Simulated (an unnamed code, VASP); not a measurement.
## TiAl3 in VASP and in the unnamed code

Contents of POSCAR:

```
TiAl3
1.0
   -1.9485889690      1.9485889690      4.3646247916
    1.9485889690     -1.9485889690      4.3646247916
    1.9485889690      1.9485889690     -4.3646247916
Ti Al
1 3
Direct
    0.0000000000      0.0000000000      0.0000000000
    0.2500000000      0.7500000000      0.5000000000
    0.7500000000      0.2500000000      0.5000000000
    0.5000000000      0.5000000000      0.0000000000
```

INCAR.step1

```
SYSTEM = TiAl3
  PREC = Accurate
  ENCUT = 520
  ISMEAR = -1
  SIGMA = 0.05
  LREAL = .False.
  LASPH = .True.
  NELM = 60
  NBANDS = 18
  GGA = PE
  ALGO = Normal
  EDIFF = 1E-4
  LWAVE = .True.
  LCHARG = .False.
```

INCAR.step2

```
SYSTEM = TiAl3
  PREC = Accurate
  ENCUT = 520
  EDIFF = 1E-7
  ISMEAR = -1
  SIGMA = 0.05
  LREAL = .False.
  LASPH = .True.
  NELM = 60
  ALGO = Normal
  ISIF = 2
  LWAVE = .False.
  LCHARG = .True.
  METAGGA = R2SCAN
  LMIXTAU = .True.
  LELF = .True.
  LVHAR = .True.
  NBANDS = 18
  ISTART = 1
```

File KPOINTS:

```
regular mesh
0
Gamma
  10 10 10
  0 0 0
```

The input input.yaml:

```yaml
crystal:
  lattice:
    - [-1.948588969, 1.948588969, 4.3646247916]
    - [1.948588969, -1.948588969, 4.3646247916]
    - [1.948588969, 1.948588969, -4.3646247916]
  atoms:
    - { symbol: Ti, position: [0.0, 0.0, 0.0] }
    - { symbol: Al, position: [0.25, 0.75, 0.5] }
    - { symbol: Al, position: [0.75, 0.25, 0.5] }
    - { symbol: Al, position: [0.5, 0.5, 0.0] }
hamiltonian:
  xc: r2scan
  pseudopotentials: { kind: paw }
kpoints:
  mp_grid: { grid: [10, 10, 10] }
scf:
  occupations: { method: fermi_dirac, width: 0.05 }
output:
  forces: true
  stress: true
  eigenvalues: true
```

Alike in both runs: task single point; functional r2SCAN; k mesh 10 × 10 × 10; occupations fermi-dirac, width 0.05 eV; no spin polarisation.

|  | VASP | unnamed code |
| --- | --- | --- |
| version | VASP 6.6.1 | unnamed code |
| potentials or method | VASP PAW PBE potentials, release 64 (Ti_sv, Al) | unnamed-code PAW |
| plane-wave cutoff (eV) | 520 | 500 |
| valence electrons in the cell | 21 | 21 |

VASP gave:

* gap on the k mesh at the Fermi level (eV): none
* pressure (GPa): -6.0

Estimate the unnamed code's values.

gap on the k mesh at the Fermi level (eV): none; pressure (GPa): -5.9.

VASP's potentials were made for PBE, not for r2SCAN. A gap of «none» marks a metal or a gap that the smearing closes.

Time and hardware:

|  | VASP | unnamed code |
| --- | --- | --- |
| wall time | not given | 2.4 s |
| run on | 1 core | 2 threads |
| processor | Intel Xeon 8259CL | AMD EPYC 9R45 (Zen 5) |
| launch command | `mpirun -np 1 vasp_std > vasp.out` | `dft run input.yaml --threads 2 --pin off --max-ram 5632MiB --backend cpu --events-out ev --progress --plain --runs-dir out` |

Each time is that of a single run on a shared host, so it is rough. A time includes anything else that the run computed. The unnamed code was a development build. These times show the scale of the cost.
